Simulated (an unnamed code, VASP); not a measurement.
Two plane-wave programs on MnSb4

```
CELL_PARAMETERS angstrom
3.08050 0.00000 0.00000
0.00000 3.08050 0.00000
0.00000 0.00000 14.99420
ATOMIC_POSITIONS crystal
Sb 0.00000 0.00000 0.81968
Sb 0.00000 0.00000 0.60055
Sb 0.00000 0.00000 0.39945
Sb 0.00000 0.00000 0.18032
Mn 0.00000 0.00000 0.00000
```

Alike in both runs: functional LDA; k mesh 9 × 9 × 2; occupations fermi-dirac, width 0.05 eV; collinear spin; Hubbard terms Mn d U = 1.0 eV.

|  | VASP | unnamed code |
| --- | --- | --- |
| version | VASP 6.6.1 | unnamed code |
| potentials or method | VASP PAW LDA potentials, release 64 (Sb_d_GW, Mn_sv) | unnamed-code PAW |
| plane-wave cutoff (eV) | 680 | 420 |
| valence electrons in the cell | 75 | 75 |
| task | single point | projected density of states |

VASP gave:

```
gap on the k mesh at the Fermi level (eV)                     : none
pressure (GPa)                                                : -4.0
traceless stress, the component that is largest in VASP (GPa) : -1.17
rms of the force components (eV/Å)                            : 0.029
net moment per atom (μB)                                      : 0.83
size of the moment on the site where the two differ most (μB) : 3.75
```

Problem. Which values does the unnamed code return?

Solution. gap on the k mesh at the Fermi level (eV): none; pressure (GPa): -3.8; traceless stress, the component that is largest in VASP (GPa): -1.12; rms of the force components (eV/Å): 0.024; net moment per atom (μB): 0.84; size of the moment on the site where the two differ most (μB): 3.96.

LDA's correlation is that of Perdew and Zunger in VASP and of Perdew and Wang (1992) in the unnamed code. Site moments also hang on the region over which each program counts them. The programs project onto different local orbitals, so the same U acts differently, and such runs can settle in different states. Atom by atom the forces differ by 0.013 eV/Å (rms over components). A gap of «none» marks a metal or a gap that the smearing closes.

Neither program's run includes spin-orbit coupling. Noted on the unnamed code's run: the magnetic or orbital state may not be the lowest.

Cost of the runs:

|  | VASP | unnamed code |
| --- | --- | --- |
| wall time | not given | 45 s |
| run on | 1 core | 2 threads |
| processor | AMD EPYC 9R45 (Zen 5) | AMD EPYC 7R43 (Zen 3) |
| launch command | `mpirun -np 1 vasp_std > vasp.out` | `dft run input.yaml --threads 2 --pin off --max-ram 5632MiB --backend cpu --events-out ev --progress --plain --runs-dir out` |

Each run was timed once on a host shared with other jobs, which can slow it. A run may also have computed things that aren't shown. The unnamed code was a development build.
